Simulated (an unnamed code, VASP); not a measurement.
# Al2GaN3 in VASP and in the unnamed code

Contents of POSCAR:

```
Al2GaN3
1.0
   -1.4203385437      1.4203385437      6.0350416178
    1.4203385437     -1.4203385437      6.0350416178
    1.4203385437      1.4203385437     -6.0350416178
Al N Ga
2 3 1
Direct
    0.8323320106      0.8323320106      0.0000000000
    0.1676679894      0.1676679894      0.0000000000
    0.6693537554      0.6693537554      0.0000000000
    0.0000000000      0.0000000000      0.0000000000
    0.3306462446      0.3306462446      0.0000000000
    0.5000000000      0.5000000000      0.0000000000
```

File INCAR.step1:

```
PREC = Accurate ; ENCUT = 520
ISMEAR = 0 ; SIGMA = 0.01
LREAL = F ; LASPH = T
NELM = 80 ; NBANDS = 26
GGA = PE ; ALGO = Normal
EDIFF = 1E-4 ; LWAVE = T
LCHARG = F
```

INCAR.step2

```
PREC = Accurate ; ENCUT = 520
EDIFF = 1E-6 ; ISMEAR = 0
SIGMA = 0.01 ; LREAL = F
LASPH = T ; NELM = 80
ALGO = Normal ; ISIF = 2
LWAVE = F ; LCHARG = F
METAGGA = R2SCAN ; LMIXTAU = T
NBANDS = 26 ; ISTART = 1
```

KPOINTS

```
regular mesh
0
Gamma
  10 10 10
```

Input for the unnamed code:

```yaml
crystal:
  lattice:
    - [-1.4203385437, 1.4203385437, 6.0350416178]
    - [1.4203385437, -1.4203385437, 6.0350416178]
    - [1.4203385437, 1.4203385437, -6.0350416178]
  atoms:
    - { symbol: Al, position: [0.8323320106, 0.8323320106, 0.0] }
    - { symbol: "N", position: [0.6693537554, 0.6693537554, 0.0] }
    - { symbol: Al, position: [0.1676679894, 0.1676679894, 0.0] }
    - { symbol: "N", position: [0.0, 0.0, 0.0] }
    - { symbol: Ga, position: [0.5, 0.5, 0.0] }
    - { symbol: "N", position: [0.3306462446, 0.3306462446, 0.0] }
kpoints:
  mp_grid: { grid: [10, 10, 10] }
hamiltonian:
  xc: r2scan
scf:
  occupations: { method: fixed }
  n_extra_bands: 5
output:
  forces: true
  stress: true
  eigenvalues: true
```

Alike in both runs: task single point; functional r2SCAN; k mesh 10 × 10 × 10; no spin polarisation.

```csv
,VASP,unnamed code
version,VASP 6.6.1,unnamed code
potentials or method,"VASP PAW PBE potentials, release 64 (Al, N, Ga_d)","plane waves, PAW"
plane-wave cutoff (eV),520,500
occupations,"gaussian, width 0.01 eV",fixed
valence electrons in the cell,34,34
```

|  | VASP | unnamed code | unnamed code less VASP |
| --- | --- | --- | --- |
| gap on the k mesh at the Fermi level (eV) | 3.85 | 3.87 | +0.016 |
| pressure (GPa) | 18.9 | 18.7 | -0.17 |
| rms of the force components (eV/Å) | 0.019 | 0.014 | -0.0053 |

VASP's potentials were made for PBE, not for r2SCAN.

How long it took:

|  | VASP | unnamed code |
| --- | --- | --- |
| wall time | not given | 9.2 s |
| run on | 1 core | 2 threads |
| processor | Intel Xeon 6975P-C (Granite Rapids) | Arm Neoverse V2 |
| launch command | `mpirun -np 1 vasp_std > vasp.out` | `dft run input.yaml --threads 2 --pin off --max-ram 3686MiB --backend cpu --events-out ev --progress --plain --runs-dir out` |

Each run was timed once on a host shared with other jobs, which can slow it. A time includes anything else that the run computed. The unnamed code was a development build. These times show the scale of the cost.
